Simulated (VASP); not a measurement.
FeO:

```
Fe O
1.0
     0.00000    2.16600    2.16600
     2.16600    0.00000    2.16600
     2.16600    2.16600    0.00000
Fe O
1 1
Direct
  0.00000 0.00000 0.00000
  0.50000 0.50000 0.50000
```

Base run:

* Program: VASP 6.6.1
* Functional: PBE
* Potentials or basis: VASP PAW PBE potentials, release 64 (Fe, O)
* Cutoff: 600 eV
* k mesh: 9 × 9 × 9
* Occupations: fermi-dirac, width 0.05 eV
* Spin: collinear spin, ferromagnetic start
* Starting moments: [1.52, 0.0] μB
* Fixed moment: 1.52 μB
* Hubbard terms: Fe d U = 5.3 eV

Its results: pressure -18.7 GPa; site moments Fe +1.76; O -0.19 μB.

Task: The run is repeated on the same cell with these changes: fixed moment from 1.52 μB to 3.05 μB; moments at the start from [1.52, 0.0] to [3.05, 0.0]. What comes out?

Result: Pressure -8.8 GPa; site moments Fe +3.25; O -0.12 μB.

Caveats: the cell stands under tension; the total moment is fixed, so each spin has its own Fermi level and the state may be an excited one; a cell with one magnetic atom can't hold antiferromagnetic order, which such compounds often take.

Timing: of two timed runs behind this (PBE+U single point; inputs of 2 atoms), the shorter took 19 s of wall time and the longer 47 s, on one MPI rank of Intel Xeon 8481C. Launch command: `mpirun -np 1 vasp_std > vasp.out`. The hosts were shared with other jobs, which can slow a run.
